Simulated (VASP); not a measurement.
Set up this calculation in VASP 6.6.1, as the native input.

```yaml
Task: single point
Functional: r2SCAN
Potentials_or_basis: VASP PAW PBE potentials, release 64 (B_h, N_h)
Cutoff: 1460 eV
k_mesh: 12 × 12 × 12
Occupations: gaussian, width 0.05 eV
Spin: no spin polarisation
Dipole_correction: no
Further_INCAR_settings: ALGO = Normal; EDIFF = 1e-06; NBANDS = 11
```

Crystal: BN.

```xyz
2
Lattice="-0.0271 1.8048 1.8048 1.8048 -0.0271 1.8048 1.7777 1.7777 0.0000" Properties=species:S:1:pos:R:3 pbc="T T T"
B     0.0000    0.0000    0.0000
N     2.6666    2.6666    2.7072
```

This cell differs from its parent crystal: strain -0.0300 x Voigt [0, 0, 0, 0, 0, 1].

These files were run (other wordings do the same):

POSCAR

```
BN
1.0
   -0.0270722063      1.8048137558      1.8048137558
    1.8048137558     -0.0270722063      1.8048137558
    1.7777415495      1.7777415495      0.0000000000
B N
1 1
Direct
    0.0000000000      0.0000000000      0.0000000000
    0.7500000000      0.7500000000      0.7500000000
```

INCAR.step1

```
SYSTEM = BN
PREC = Accurate ; ENCUT = 1460
ISMEAR = 0 ; SIGMA = 0.05
LREAL = .FALSE. ; LASPH = .TRUE.
NELM = 120 ; NBANDS = 11
GGA = PE ; ALGO = Normal
EDIFF = 1E-5 ; LWAVE = .TRUE.
LCHARG = .FALSE. ; GGA_COMPAT = .FALSE.
```

INCAR.step2

```
SYSTEM = BN
PREC = Accurate ; ENCUT = 1460
EDIFF = 1E-6 ; ISMEAR = 0
SIGMA = 0.05 ; LREAL = .FALSE.
LASPH = .TRUE. ; NELM = 120
ALGO = Normal ; ISIF = 2
LWAVE = .FALSE. ; LCHARG = .TRUE.
METAGGA = R2SCAN ; LMIXTAU = .TRUE.
LELF = .TRUE. ; LVHAR = .TRUE.
NBANDS = 11 ; ISTART = 1
GGA_COMPAT = .FALSE.
```

KPOINTS

```
Automatic mesh
0
G
  12 12 12
  0 0 0
```

Potentials or basis: VASP PAW PBE potentials, release 64 (B_h, N_h).

Command:

```console
$ cat potpaw_PBE.64/B_h/POTCAR potpaw_PBE.64/N_h/POTCAR > POTCAR
$ cp INCAR.step1 INCAR
$ mpirun -np 1 vasp_std > vasp.out
$ cp INCAR.step2 INCAR
$ mpirun -np 1 vasp_std > vasp.out
```

Results of the run:

```json
{
 "Pressure": "0.0 GPa",
 "Largest force": "0.025 eV/Å",
 "Band gap on the k mesh": "4.88 eV (least direct gap 9.10 eV)"
}
```

Caveat: the cell differs from its parent crystal (strain -0.0300 x Voigt [0, 0, 0, 0, 0, 1]); the PAW data sets were made with another functional, which shifts forces and pressure a little.

Wall time 4.2 min on 1 thread of Intel(R) Xeon(R) Platinum 8375C CPU @ 2.90GHz (Ice Lake), with other jobs on the host, peak memory 0.3 GiB.
